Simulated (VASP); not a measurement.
Crystal: HfIn4SiO6.

```
CELL_PARAMETERS angstrom
2.71585 -4.70357 0.00833
2.71585 4.70357 0.00833
-1.87915 0.00000 7.40127
ATOMIC_POSITIONS crystal
Hf 0.78835 0.21165 0.00000
In 0.62175 0.37825 0.50000
In 0.45502 0.54498 0.00000
In 0.28407 0.71593 0.50000
In 0.95814 0.04186 0.50000
Si 0.12168 0.87832 0.00000
O 0.06219 0.11415 0.86666
O 0.88585 0.93781 0.13334
O 0.79490 0.53784 0.86663
O 0.46216 0.20510 0.13337
O 0.15352 0.62879 0.13333
O 0.37121 0.84648 0.86667
```

| Property | Result |
| --- | --- |
| Program | VASP 6.6.1 |
| Task | relaxation of cell and atoms |
| Functional | PBEsol |
| Potentials or basis | VASP PAW PBE potentials, release 64 (Hf_pv, In_d, Si, O) |
| Cutoff | 600 eV |
| k mesh | 4 × 4 × 2 |
| Occupations | fermi-dirac, width 0.05 eV |
| Spin | no spin polarisation |

At the start: pressure -5.2 GPa; volume 15.77 Å³/atom.

Q: Where does the relaxation end?

A: Over 11 steps the energy falls by 13.2 meV/atom and the volume is 14.92 Å³/atom (-5.4 %); space group C2 (No. 5, to 0.1 Å) before and after.

The path:
```tsv
step	energy change (eV)	largest force (eV/Å)	pressure (GPa)	volume (Å³)
1	0.0000	0.2814	-5.20	189.24
2	0.0054	0.8512	5.66	175.56
3	-0.1252	0.2818	-0.25	182.26
4	-0.1435	0.1422	-0.19	181.12
5	-0.1519	0.1177	-0.07	179.64
6	-0.1578	0.0362	0.11	178.93
7	-0.1580	0.0225	0.14	178.76
8	-0.1580	0.0221	0.15	178.75
9	-0.1582	0.0235	-0.14	179.18
10	-0.1582	0.0227	-0.06	179.04
11	-0.1583	0.0164	0.01	179.06
```

Final structure:
```
CELL_PARAMETERS angstrom
2.68062 -4.63874 0.01289
2.68062 4.63874 0.01289
-1.84164 0.00000 7.19113
ATOMIC_POSITIONS crystal
Hf 0.78836 0.21164 0.00000
In 0.62114 0.37886 0.50000
In 0.45505 0.54495 0.00000
In 0.28472 0.71528 0.50000
In 0.95814 0.04186 0.50000
Si 0.12162 0.87838 0.00000
O 0.05980 0.11284 0.86340
O 0.88716 0.94020 0.13660
O 0.79498 0.53637 0.86316
O 0.46363 0.20502 0.13684
O 0.15229 0.62805 0.13650
O 0.37195 0.84771 0.86350
```

Caveat: the k points lie up to 0.44 Å⁻¹ apart in the final cell, too coarse for converged energies and pressures of a metal; the PAW data sets were made with another functional, which shifts forces and pressure a little.

The PBEsol cell relaxation behind this (12 atoms in its input) took 20 min on one MPI rank of Intel Xeon 6975P-C (Granite Rapids). Launch command: `mpirun -np 1 vasp_std > vasp.out`. The host was shared, so the time is rough.
